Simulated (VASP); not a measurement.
Input of a VASP 6.6.1 run:

Contents of INCAR:

```
PREC     = Accurate       # precision mode
ENCUT    = 600            # plane-wave cutoff, eV
EDIFF    = 1E-6           # SCF threshold, eV
ISMEAR   = 0              # smearing method
SIGMA    = 0.2            # smearing width, eV
LREAL    = False          # projectors in reciprocal space
LASPH    = True           # aspherical terms in the spheres
NELM     = 120            # most SCF steps
ALGO     = Normal         # electronic algorithm
ISIF     = 2              # what is computed and relaxed
LWAVE    = False          # write WAVECAR
LCHARG   = False          # write CHGCAR
GGA      = PE             # functional
NBANDS   = 20             # bands
GGA_COMPAT= False
```

The input KPOINTS:

```
Automatic mesh
0
Gamma
  4 4 3
```

File POSCAR:

```
Mg5Se2
1.0
    5.1899944464      0.0000000000      0.0000000000
    0.0000000000      5.1899944464      0.0000000000
    0.0000000000      0.0000000000      6.0208665935
Mg Se
5 2
Direct
    0.0000000000      0.5000000000      0.2496623437
    0.5000000000      0.0000000000      0.2496623437
    0.0000000000      0.5000000000      0.7503376563
    0.5000000000      0.0000000000      0.7503376563
    0.0000000000      0.0000000000      0.5000000000
    0.0000000000      0.0000000000      0.0000000000
    0.5000000000      0.5000000000      0.0000000000
```

Potentials or basis: VASP PAW PBE potentials, release 64 (Mg, Se).

The run is started by

```sh
$ cat potpaw_PBE.64/Mg/POTCAR potpaw_PBE.64/Se/POTCAR > POTCAR
$ mpirun -np 1 vasp_std > vasp.out
```

(1) What does it give for the band gap on the k mesh?

(2) Estimate the pressure.

Answers

(1) zero (bands 11 and 12 overlap by 1.68 eV).

(2) -0.2 GPa.

The PBE single point behind this (7 atoms in its input) took 87 s (wall time) on one MPI rank of Intel Xeon 8481C. The host was shared with other jobs, which can slow a run.
